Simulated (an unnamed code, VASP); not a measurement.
## Two plane-wave programs on Y

```xyz
17
Lattice="-3.6500 -6.3220 0.0000 5.4750 -3.1610 0.0000 0.0000 0.0000 11.4683" Properties=species:S:1:pos:R:3 pbc="T T T"
Y     0.4111   -6.5531   -0.1400
Y     0.1796   -4.1211    3.1198
Y    -0.0074   -6.3144    5.8529
Y     0.0182   -4.2030    8.6417
Y    -1.8708   -2.8097   -0.2312
Y     3.7335   -4.2546    2.8170
Y    -1.8248   -3.1341    5.7667
Y     3.5817   -4.1722    8.5252
Y     1.6840   -3.0743    0.1248
Y     1.8394   -1.2502    3.1250
Y     1.8669   -3.1803    5.8182
Y     1.8256   -1.0660    8.6438
Y    -0.3273   -0.1303   -0.2331
Y     1.5798   -7.2266    2.9995
Y    -0.0170   -0.0068    5.7685
Y     1.8859   -7.4080    8.5150
Y    -1.7708   -5.3041   12.5674
```

Alike in both runs: functional PBEsol; k mesh 3 × 3 × 2; occupations gaussian, width 0.1 eV; no spin polarisation.

The unnamed code relaxed the structure, and its values are those at the end. VASP's run is a single point on that final structure, the one shown.

|  | VASP | unnamed code |
| --- | --- | --- |
| version | VASP 6.6.1 | unnamed code |
| potentials or method | VASP PAW PBE potentials, release 64 (Y_sv) | scalar-relativistic, plane waves, PAW |
| plane-wave cutoff (eV) | 520 | 420 |
| valence electrons in the cell | 187 | 187 |

```csv
,VASP,unnamed code,unnamed code less VASP
rms of the force components (eV/Å),0.007,0.006,-0.0011
```

VASP's potentials were made for PBE, not for PBEsol. With one functional, cell and mesh, what is left measures potentials, basis and numerics.

How long it took:

- unnamed code: 77 s of wall time on 4 threads of an AMD EPYC 7B13 (Zen 3), started by `dft run input.yaml --threads 4 --pin off --max-ram 10240MiB --backend cpu --events-out ev --progress --plain --runs-dir out`.

Each time is that of a single run on a shared host, so it is rough. The unnamed code's time covers its whole relaxation, of 9 steps. The unnamed code was a development build.
